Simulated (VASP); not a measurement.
# AlN (F-43m) in VASP: notebook

Runs on AlN. Level: r2SCAN+rVV10. Tasks: single point.

Everything below comes from runs of VASP 6.6.1. Logs are shortened: lines on timing, memory, paths and dates and some standing lists are left out, and cuts for length are marked.

## Step 1: The cell of the first run

The structure is cubic, space group F-43m (No. 216). Conventional cell: a = 4.364 Å, b = 4.364 Å, c = 4.364 Å, α = 90.00°, β = 90.00°, γ = 90.00°. Within 2.5 Å of Al (site symmetry -43m) lie 4 N at 1.89 Å. Within 2.5 Å of N (site symmetry -43m) lie 4 Al at 1.89 Å.

## Step 2: Single point, r2SCAN+rVV10

The input, POSCAR:

```
AlN
1.0
    0.0000000000      2.1821857009      2.1821857009
    2.1821857009      0.0000000000      2.1821857009
    2.1821857009      2.1821857009      0.0000000000
Al N
1 1
Direct
    0.0000000000      0.0000000000      0.0000000000
    0.2500000000      0.2500000000      0.2500000000
```

The input, INCAR.step1:

```
SYSTEM = AlN
  PREC = Accurate
  ENCUT = 660
  ISMEAR = 0
  SIGMA = 0.02
  LREAL = .False.
  LASPH = .True.
  NELM = 120
  NBANDS = 11
  GGA = PE
  ALGO = Normal
  EDIFF = 1E-5
  LWAVE = .True.
  LCHARG = .False.
  GGA_COMPAT = .False.
```

The input, INCAR.step2:

```
SYSTEM = AlN
  PREC = Accurate
  ENCUT = 660
  EDIFF = 1E-6
  ISMEAR = 0
  SIGMA = 0.02
  LREAL = .False.
  LASPH = .True.
  NELM = 120
  ALGO = Normal
  ISIF = 2
  LWAVE = .False.
  LCHARG = .False.
  METAGGA = R2SCAN
  LMIXTAU = .True.
  LUSE_VDW = .True.
  IVDW_NL = 2
  BPARAM = 11.95
  CPARAM = 0.0093
  NBANDS = 11
  ISTART = 1
  GGA_COMPAT = .False.
```

The input, KPOINTS:

```
Automatic mesh
0
Gamma
  10 10 10
  0 0 0
```

Potentials or basis: VASP PAW PBE potentials, release 64 (Al, N).

Launch:

```sh
> cat potpaw_PBE.64/Al/POTCAR potpaw_PBE.64/N/POTCAR > POTCAR
> cp INCAR.step1 INCAR
> mpirun -np 1 vasp_std > vasp.out
> cp INCAR.step2 INCAR
> mpirun -np 1 vasp_std > vasp.out
```

OUTCAR:

```text
SYSTEM = AlN
   PREC = Accurate
   ENCUT = 660
   EDIFF = 1E-6
   ISMEAR = 0
   LREAL = .False.
   LASPH = .True.
   NELM = 120
   ISIF = 2
   METAGGA = R2SCAN
   IVDW_NL = 2
   BPARAM = 11.95
   ISTART = 1

 ion  position               nearest neighbor table
   1  0.000  0.000  0.000-   2 1.89   2 1.89   2 1.89   2 1.89
   2  0.250  0.250  0.250-   1 1.89   1 1.89   1 1.89   1 1.89

  LATTYP: Found a face centered cubic cell.
 ALAT       =     4.3643714018

  Lattice vectors:

 A1 = (   0.0000000000,   2.1821857009,   2.1821857009)
 A2 = (   2.1821857009,   0.0000000000,   2.1821857009)
 A3 = (   2.1821857009,   2.1821857009,   0.0000000000)

Analysis of symmetry for initial positions (statically):
=====================================================================
 Subroutine PRICEL returns:
 Original cell was already a primitive cell.

 Routine SETGRP: Setting up the symmetry group for a
 face centered cubic supercell.

 Subroutine GETGRP returns: Found 24 space group operations
 (whereof 24 operations were pure point group operations)
 out of a pool of 48 trial point group operations.

The static configuration has the point symmetry T_d .

Analysis of symmetry for dynamics (positions and initial velocities):
=====================================================================
 Subroutine PRICEL returns:
 Original cell was already a primitive cell.

 Routine SETGRP: Setting up the symmetry group for a
 face centered cubic supercell.

 Subroutine GETGRP returns: Found 24 space group operations
 (whereof 24 operations were pure point group operations)
 out of a pool of 48 trial point group operations.

The dynamic configuration has the point symmetry T_d .

 Subroutine INISYM returns: Found 24 space group operations
 (whereof 24 operations are pure point group operations),
 and found     1 'primitive' translations

----------------------------------------------------------------------------------------

                                     Primitive cell

  volume of cell :      20.7829

  direct lattice vectors                    reciprocal lattice vectors
     0.000000000  2.182185701  2.182185701    -0.229128071  0.229128071  0.229128071
     2.182185701  0.000000000  2.182185701     0.229128071 -0.229128071  0.229128071
     2.182185701  2.182185701  0.000000000     0.229128071  0.229128071 -0.229128071

  length of vectors
[... 91 lines left out ...]
   TEBEG  =    0.0;   TEEND  =   0.0 temperature during run
   PSTRESS=    0.0 pullay stress
   NELECT =       8.0000    total number of electrons
   NUPDOWN=      -1.0000    fix difference up-down
   EMIN   =  10.00;   EMAX   =-10.00  energy-range for DOS
   EFERMI =   0.00;   METHOD = LEGACY
   ISMEAR =     0;   SIGMA  =   0.02  broadening in eV -4-tet -1-fermi 0-gaus
   EFERMI_NEDOS =   21; number of points for ismear=-14 and -15
   IALGO  =     38    algorithm
   IMIX   =      4    mixing-type and parameters
     AMIX     =   0.40;   BMIX     =  1.00
     AMIX_MAG =   1.60;   BMIX_MAG =  1.00
  volume/ion in A,a.u.               =      10.39        70.12
  Fermi-wavevector in a.u.,A,eV,Ry     =   1.190885  2.250446 19.295876  1.418207
  Thomas-Fermi vector in A             =   2.326959
   LORBIT       =      0    0 simple, 1 ext, 2 COOP (PROOUT), +10 PAW based schemes
   METAGGA = R2SCAN    functional components
   LHFCALC =     F    Hartree Fock is set to
   AEXX    =    0.0000 exact exchange contribution
   IVDW_NL    =     2    kernel type
   BPARAM     =11.9500
   IVDW    =     0    specifies the selected vdW correction
   LEPSILON=     F    determine dielectric tensor
   LRPA    =     F    only Hartree local field effects (RPA)
 non-spin polarized calculation
 Gauss-broadening in eV      SIGMA  =   0.02
  energy-cutoff  :      660.00
  volume of cell :       20.78
 maximum number of plane-waves:       821
 NGX is ok and might be reduce to    28

 number of electron       7.9999999 magnetization

 Free energy of the ion-electron system (eV)
  ---------------------------------------------------
  ext. energy  EPLUGINS =         0.00000000
  ---------------------------------------------------
  free energy    TOTEN  =       -18.99274129 eV

  energy without entropy =      -18.99274129  energy(sigma->0) =      -18.99274129

 E-fermi :   5.9201     XC(G=0): -11.4669

 val. band max:        5.7092324404   @ k =   0.0000   0.0000   0.0000
 cond. band min:       9.6019396520   @ k =   0.5000   0.5000   0.0000
 fundamental gap:      3.8927072116
 Fermi energy:         5.9201101871

 k-point     1 :       0.0000    0.0000    0.0000
  band No.  band energies     occupation
      1     -10.0554      2.00000
      2       5.7092      2.00000
      3       5.7092      2.00000
      4       5.7092      2.00000
      5      10.5862      0.00000
      6      19.2338      0.00000
      7      19.2338      0.00000
      8      19.2338      0.00000
      9      24.2471      0.00000
     10      24.2471      0.00000
     11      25.9392      0.00000
[... 309 lines left out ...]
 k-point    24 :       0.4000    0.3000    0.0000
  band No.  band energies     occupation
      1      -8.0548      2.00000
      2       1.4996      2.00000
      3       3.9817      2.00000
      4       4.2763      2.00000
      5      11.2493      0.00000
      6      16.1118      0.00000
      7      19.0135      0.00000
      8      21.3949      0.00000
      9      21.9677      0.00000
     10      28.1677      0.00000
     11      30.5950      0.00000

 [... further k-points ...]

------------------------ aborting loop because EDIFF is reached ----------------------------------------

  FORCE on cell =-STRESS in cart. coord.  units (eV):
  Direction    XX          YY          ZZ          XY          YZ          ZX
  --------------------------------------------------------------------------------------
  -------------------------------------------------------------------------------------
  Total       -0.0328691     -0.0328691     -0.0328691      0.0000000     -0.0000000      0.0000000
  in kB       -2.5339226     -2.5339226     -2.5339226      0.0000000     -0.0000000      0.0000000
  external PRESSURE =      -2.5339226 kB  Pullay stress =       0.0000000 kB

 VOLUME and BASIS-vectors are now :
 -----------------------------------------------------------------------------
  energy-cutoff  :      660.00
  volume of cell :       20.78
      direct lattice vectors                 reciprocal lattice vectors
     0.000000000  2.182185701  2.182185701    -0.229128071  0.229128071  0.229128071
     2.182185701  0.000000000  2.182185701     0.229128071 -0.229128071  0.229128071
     2.182185701  2.182185701  0.000000000     0.229128071  0.229128071 -0.229128071

 POSITION                                       TOTAL-FORCE (eV/Angst)
 -----------------------------------------------------------------------------------
      0.00000      0.00000      0.00000         0.000000      0.000000      0.000000
      1.09109      1.09109      1.09109        -0.000000     -0.000000     -0.000000
 -----------------------------------------------------------------------------------
    total drift:                                0.000000      0.000000      0.000000

  FREE ENERGIE OF THE ION-ELECTRON SYSTEM (eV)
  ---------------------------------------------------
  free  energy   TOTEN  =       -18.9927412920 eV

  energy  without entropy=      -18.9927412920  energy(sigma->0) =      -18.99274129
```

Run time: 59 s. Hardware: 1 thread of Intel Xeon 8481C, shared host; peak memory 0.26 GiB.

Results:

```
Free energy            : -18.9927 eV
Pressure               : -0.3 GPa
Band gap on the k mesh : 3.89 eV (least direct gap 4.88 eV)
```

Caveat: the PAW data sets were made with another functional, which shifts forces and pressure a little. A k mesh can miss the band edges.

## Step 3: Single point, r2SCAN+rVV10

This run uses another cell than the first one, of 10.50 Å³/atom.

The input, POSCAR:

```
AlN
1.0
    0.0000000000      2.1900000000      2.1900000000
    2.1900000000      0.0000000000      2.1900000000
    2.1900000000      2.1900000000      0.0000000000
Al N
1 1
Direct
    0.0000000000      0.0000000000      0.0000000000
    0.2500000000      0.2500000000      0.2500000000
```

The input, INCAR.step1:

```
SYSTEM = AlN
PREC = Accurate
ENCUT = 660
ISMEAR = 0
SIGMA = 0.1
LREAL = .False.
LASPH = .True.
NELM = 120
NBANDS = 11
GGA = PE
ALGO = Normal
EDIFF = 1E-5
LWAVE = .True.
LCHARG = .False.
GGA_COMPAT = .False.
```

The input, INCAR.step2:

```
SYSTEM = AlN
PREC = Accurate
ENCUT = 660
EDIFF = 1E-6
ISMEAR = 0
SIGMA = 0.1
LREAL = .False.
LASPH = .True.
NELM = 120
ALGO = Normal
ISIF = 2
LWAVE = .False.
LCHARG = .False.
METAGGA = R2SCAN
LMIXTAU = .True.
LUSE_VDW = .True.
IVDW_NL = 2
BPARAM = 11.95
CPARAM = 0.0093
NBANDS = 11
ISTART = 1
GGA_COMPAT = .False.
```

The input, KPOINTS:

```
Automatic mesh
0
Gamma
  8 8 8
  0 0 0
```

Potentials or basis: VASP PAW PBE potentials, release 64 (Al, N).

Launch:

```sh
> cat potpaw_PBE.64/Al/POTCAR potpaw_PBE.64/N/POTCAR > POTCAR
> cp INCAR.step1 INCAR
> mpirun -np 1 vasp_std > vasp.out
> cp INCAR.step2 INCAR
> mpirun -np 1 vasp_std > vasp.out
```

OUTCAR:

```text
SYSTEM = AlN
   PREC = Accurate
   ENCUT = 660
   EDIFF = 1E-6
   ISMEAR = 0
   LREAL = .False.
   LASPH = .True.
   NELM = 120
   ISIF = 2
   METAGGA = R2SCAN
   IVDW_NL = 2
   BPARAM = 11.95
   ISTART = 1

 ion  position               nearest neighbor table
   1  0.000  0.000  0.000-   2 1.90   2 1.90   2 1.90   2 1.90
   2  0.250  0.250  0.250-   1 1.90   1 1.90   1 1.90   1 1.90

  LATTYP: Found a face centered cubic cell.
 ALAT       =     4.3800000000

  Lattice vectors:

 A1 = (   0.0000000000,   2.1900000000,   2.1900000000)
 A2 = (   2.1900000000,   0.0000000000,   2.1900000000)
 A3 = (   2.1900000000,   2.1900000000,   0.0000000000)

Analysis of symmetry for initial positions (statically):
=====================================================================
 Subroutine PRICEL returns:
 Original cell was already a primitive cell.

 Routine SETGRP: Setting up the symmetry group for a
 face centered cubic supercell.

 Subroutine GETGRP returns: Found 24 space group operations
 (whereof 24 operations were pure point group operations)
 out of a pool of 48 trial point group operations.

The static configuration has the point symmetry T_d .

[... 173 lines left out ...]
      2       5.6096      2.00000
      3       5.6096      2.00000
      4       5.6096      2.00000
      5      10.3864      0.00000
      6      19.0240      0.00000
      7      19.0240      0.00000
      8      19.0240      0.00000
      9      24.0585      0.00000
     10      24.0585      0.00000
     11      25.7265      0.00000
[... 309 lines left out ...]
 k-point    24 :      -0.3750    0.2500    0.1250
  band No.  band energies     occupation
      1      -7.7839      2.00000
      2       0.4531      2.00000
      3       3.3739      2.00000
      4       4.4880      2.00000
      5      13.3863      0.00000
      6      15.6207      0.00000
      7      18.6878      0.00000
      8      19.1336      0.00000
      9      23.8160      0.00000
     10      25.4362      0.00000
     11      28.8419      0.00000

 [... further k-points ...]

------------------------ aborting loop because EDIFF is reached ----------------------------------------

  FORCE on cell =-STRESS in cart. coord.  units (eV):
  Direction    XX          YY          ZZ          XY          YZ          ZX
  --------------------------------------------------------------------------------------
  -------------------------------------------------------------------------------------
  Total       -0.3268320     -0.3268320     -0.3268320     -0.0000000      0.0000000      0.0000000
  in kB      -24.9271593    -24.9271593    -24.9271593     -0.0000000      0.0000000      0.0000000
  external PRESSURE =     -24.9271593 kB  Pullay stress =       0.0000000 kB

 VOLUME and BASIS-vectors are now :
 -----------------------------------------------------------------------------
  energy-cutoff  :      660.00
  volume of cell :       21.01
      direct lattice vectors                 reciprocal lattice vectors
     0.000000000  2.190000000  2.190000000    -0.228310502  0.228310502  0.228310502
     2.190000000  0.000000000  2.190000000     0.228310502 -0.228310502  0.228310502
     2.190000000  2.190000000  0.000000000     0.228310502  0.228310502 -0.228310502

 POSITION                                       TOTAL-FORCE (eV/Angst)
 -----------------------------------------------------------------------------------
      0.00000      0.00000      0.00000         0.000000      0.000000      0.000000
      1.09500      1.09500      1.09500        -0.000000     -0.000000     -0.000000
 -----------------------------------------------------------------------------------
    total drift:                                0.000000      0.000000      0.000000

  FREE ENERGIE OF THE ION-ELECTRON SYSTEM (eV)
  ---------------------------------------------------
  free  energy   TOTEN  =       -18.9909193261 eV

  energy  without entropy=      -18.9909193261  energy(sigma->0) =      -18.99091933
```

Run time: 1.8 min. Hardware: 1 thread of Intel Xeon 8481C, shared host; peak memory 0.25 GiB.

What came out:

| Property | Result |
| --- | --- |
| Free energy | -18.9909 eV |
| Pressure | -2.5 GPa |
| Band gap on the k mesh | 3.88 eV (least direct gap 4.78 eV) |

Caveat: the PAW data sets were made with another functional, which shifts forces and pressure a little. A k mesh can miss the band edges.
